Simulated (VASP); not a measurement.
Input of a VASP 6.6.1 run:

File INCAR:

```
SYSTEM = Al12Pt
PREC = Accurate
ENCUT = 520
EDIFF = 1E-6
ISMEAR = 0
SIGMA = 0.1
LREAL = .FALSE.
LASPH = .TRUE.
NELM = 60
ALGO = Normal
ISIF = 2
LWAVE = .FALSE.
LCHARG = .FALSE.
LDIPOL = .TRUE.
IDIPOL = 3
DIPOL = 0.5 0.5 0.329
GGA = PE
IBRION = 2
NSW = 36
EDIFFG = -0.025
KPAR = 4
```

File KPOINTS:

```
Automatic mesh
0
G
  6 6 1
  0 0 0
```

Contents of POSCAR:

```
Al12Pt
1.0
    5.7135165837      0.0000000000      0.0000000000
   -2.8567582918      4.9480505064      0.0000000000
    0.0000000000      0.0000000000     20.1013782055
Al Pt
12 1
Selective dynamics
Direct
    0.3333333333      0.1666666667      0.1989913308  F F F
    0.3333333333      0.6666666667      0.1989913308  F F F
    0.8333333333      0.1666666667      0.1989913308  F F F
    0.8333333333      0.6666666667      0.1989913308  F F F
    0.1666666667      0.3333333333      0.3134471548  F F F
    0.1666666667      0.8333333333      0.3134471548  F F F
    0.6666666667      0.3333333333      0.3134471548  F F F
    0.6666666667      0.8333333333      0.3134471548  F F F
    0.0000000000      0.0000000000      0.4278999240  F F F
    0.0000000000      0.5000000000      0.4278999240  F F F
    0.5000000000      0.0000000000      0.4278999240  F F F
    0.5000000000      0.5000000000      0.4278999240  F F F
    0.0000000000      0.2500000000      0.5125192846  F F T
```

Potentials or basis: VASP PAW PBE potentials, release 64 (Al, Pt).

Launch:

```console
$ cat potpaw_PBE.64/Al/POTCAR potpaw_PBE.64/Pt/POTCAR > POTCAR
$ mpirun -np 4 vasp_std > vasp.out
```

Problem. Predict the band gap on the k mesh.

Solution. Zero (bands 23 and 24 overlap by 0.81 eV).

Problem. Predict the energy gained by relaxing.

Solution. 7.8 meV/atom.

The path:
| step | energy change (eV) | largest force on free atoms (eV/Å) | pressure (GPa) |
| --- | --- | --- | --- |
| 1 | 0.0000 | 1.9233 | 0.17 |
| 2 | -0.0988 | 0.2726 | -0.29 |
| 3 | -0.1012 | 0.0035 | -0.37 |

Caveat: spin-orbit coupling is left out, which moves the levels of the heavy elements.

Time and hardware: the PBE relaxation behind this (13 atoms in its input) took 6.6 min (wall time) on 4 MPI ranks of Intel Xeon Platinum 8375C (Ice Lake). The host was shared, so the time is rough.
